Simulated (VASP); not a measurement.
Set up this calculation in VASP 6.6.1, as the native input.

* Task: single point
* Functional: PBE
* Potentials or basis: VASP PAW PBE potentials, release 64 (Mg, Cl, K_sv, Na_pv)
* Cutoff: 520 eV
* k mesh: 3 × 2 × 3
* Occupations: gaussian, width 0.02 eV
* Spin: no spin polarisation
* Dipole correction: no
* Further INCAR settings: LREAL = Auto; ALGO = Normal; EDIFF = 1e-06; NBANDS = 86

The structure of K7NaMgCl10 lies in POSCAR:

```
K7NaMgCl10
1.0
    8.2251180000     -0.3188320000      0.9497570000
   -0.3655150000      9.4764500000      0.1694660000
    0.8945480000      0.1181160000      8.5103330000
Mg Cl K Na
1 10 7 1
Direct
    0.3770143371      0.8271207958      0.1610215017
    0.3655167327      0.9485837045      0.9183372501
    0.9620609759      0.0550675083      0.7306612028
    0.6507434320      0.7642205401      0.1121344790
    0.4379655724      0.3553769494      0.1500845068
    0.9129744947      0.1456314449      0.2878120252
    0.3459925892      0.9801865262      0.3750158497
    0.7536408467      0.7271155433      0.5643227992
    0.9201710461      0.4443803742      0.9254732030
    0.4712847876      0.3231267965      0.6398000417
    0.1309698784      0.6805374193      0.2206713141
    0.1839101852      0.2366462225      0.9541279748
    0.5979874015      0.5381382837      0.8493737363
    0.6168851149      0.0287203424      0.5826450568
    0.6981855680      0.1444861793      0.0280943388
    0.7252600429      0.4896809858      0.3135553702
    0.1834434564      0.2801222699      0.4666578734
    0.0155932777      0.7668854612      0.8893080399
    0.0077539439      0.9054379813      0.4281596052
```

These files were run (other wordings do the same):

INCAR

```
PREC = Accurate
ENCUT = 520
EDIFF = 1E-6
ISMEAR = 0
SIGMA = 0.02
LREAL = Auto
LASPH = True
NELM = 60
ALGO = Normal
ISIF = 2
LWAVE = False
LCHARG = False
GGA = PE
NBANDS = 86
```

KPOINTS

```
Automatic mesh
0
Gamma
  3 2 3
```

Potentials or basis: VASP PAW PBE potentials, release 64 (Mg, Cl, K_sv, Na_pv).

Command:

```console
$ cat potpaw_PBE.64/Mg/POTCAR potpaw_PBE.64/Cl/POTCAR potpaw_PBE.64/K_sv/POTCAR potpaw_PBE.64/Na_pv/POTCAR > POTCAR
$ mpirun -np 1 vasp_std > vasp.out
```

It gave:

| Property | Result |
| --- | --- |
| Pressure | 0.0 GPa |
| Largest force | 0.034 eV/Å |
| Band gap on the k mesh | 4.45 eV |

Wall time 14 min on 1 thread of Intel Xeon 8481C, with other jobs on the host, peak memory 0.83 GiB.
